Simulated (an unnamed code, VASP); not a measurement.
# Two plane-wave programs on KTaO3

File POSCAR:

```
KTaO3
1.0
    3.9883000000      0.0000000000      0.0000000000
    0.0000000000      3.9883000000      0.0000000000
    0.0000000000      0.0000000000      3.9883000000
Ta K O
1 1 3
Direct
    0.0000000000      0.0000000000      0.0000000000
    0.5000000000      0.5000000000      0.5000000000
    0.0000000000      0.0000000000      0.5000000000
    0.0000000000      0.5000000000      0.0000000000
    0.5000000000      0.0000000000      0.0000000000
```

File INCAR.step1:

```
SYSTEM = KTaO3
ALGO     = Normal         ! electronic algorithm
EDIFF    = 1E-4           ! SCF threshold, eV
ENCUT    = 600            ! plane-wave cutoff, eV
GGA      = PE             ! functional
ISMEAR   = -1             ! smearing method
LASPH    = .True.         ! aspherical terms in the spheres
LCHARG   = .False.        ! write CHGCAR
LREAL    = .False.        ! projectors in reciprocal space
LWAVE    = .True.         ! write WAVECAR
NELM     = 100            ! most SCF steps
PREC     = Accurate       ! precision mode
SIGMA    = 0.05           ! smearing width, eV
```

The input INCAR.step2:

```
SYSTEM = KTaO3
ALGO     = Normal         ! electronic algorithm
EDIFF    = 1E-6           ! SCF threshold, eV
EDIFFG   = -0.01          ! ionic threshold
ENCUT    = 600            ! plane-wave cutoff, eV
IBRION   = 2              ! ionic algorithm
ISIF     = 3              ! what is computed and relaxed
ISMEAR   = -1             ! smearing method
ISTART   = 1            
LASPH    = .True.         ! aspherical terms in the spheres
LCHARG   = .False.        ! write CHGCAR
LMIXTAU  = .True.       
LREAL    = .False.        ! projectors in reciprocal space
LWAVE    = .False.        ! write WAVECAR
METAGGA  = R2SCAN         ! meta-GGA
NELM     = 100            ! most SCF steps
NSW      = 60             ! ionic steps
PREC     = Accurate       ! precision mode
SIGMA    = 0.05           ! smearing width, eV
```

The input KPOINTS:

```
k-points
0
Gamma
  7 7 7
  0 0 0
```

The input input.yaml:

```yaml
crystal:
  lattice:
    - [3.9883, 0.0, 0.0]
    - [0.0, 3.9883, 0.0]
    - [0.0, 0.0, 3.9883]
  atoms:
    - { symbol: Ta, position: [0.0, 0.0, 0.0] }
    - { symbol: K, position: [0.5, 0.5, 0.5] }
    - { symbol: O, position: [0.0, 0.0, 0.5] }
    - { symbol: O, position: [0.0, 0.5, 0.0] }
    - { symbol: O, position: [0.5, 0.0, 0.0] }
hamiltonian:
  xc: r2scan
  pseudopotentials: { kind: paw }
kpoints:
  mp_grid: { grid: [7, 7, 7] }
scf:
  occupations: { method: fermi_dirac, width: 0.05 }
output:
  forces: true
  stress: true
  eigenvalues: true
relax:
  f_tol: 0.01
  max_steps: 40
  cell: { stress_tol: 0.05 }
```

Alike in both runs: task relaxation of cell and atoms; functional r2SCAN; k mesh 7 × 7 × 7; occupations fermi-dirac, width 0.05 eV; no spin polarisation.

```csv
,VASP,unnamed code
version,VASP 6.6.1,unnamed code
potentials or method,"VASP PAW PBE potentials, release 64 (Ta_pv, K_sv, O)",unnamed-code PAW
plane-wave cutoff (eV),600,500
valence electrons in the cell,38,40
```

VASP gave:

```
gap on the k mesh at the Fermi level, each at its own relaxed structure (eV)  : 2.65
relaxed volume (Å³/atom)                                                      : 12.75
relaxed length of the cell vector where the two differ most in proportion (Å) : 3.995
```

Task: Which values does the unnamed code return?

Result: gap on the k mesh at the Fermi level, each at its own relaxed structure (eV): 2.69; relaxed volume (Å³/atom): 12.71; relaxed length of the cell vector where the two differ most in proportion (Å): 3.990.

VASP's potentials were made for PBE, not for r2SCAN. VASP's potentials hold 38 valence electrons a cell and the unnamed code's 40, so a difference there can come from the potentials and not from the codes.

Spin-orbit coupling is off throughout. Noted on the unnamed code's run: odd divisions of the mesh miss points on the zone boundary, where band edges often lie, so the gap on the mesh can be too wide; the plane-wave basis is chosen anew once the cell has moved, so the energies of steps on either side of that aren't comparable.

Run times:

- unnamed code: 10 s of wall time on 2 threads of an Arm Neoverse V1, started by `dft run input.yaml --threads 2 --pin off --max-ram 5632MiB --backend cpu --events-out ev --progress --plain --runs-dir out`.

Each time is that of a single run on a shared host, so it is rough. The unnamed code's time covers its whole relaxation, of 4 steps. The unnamed code was a development build. These times show the scale of the cost.
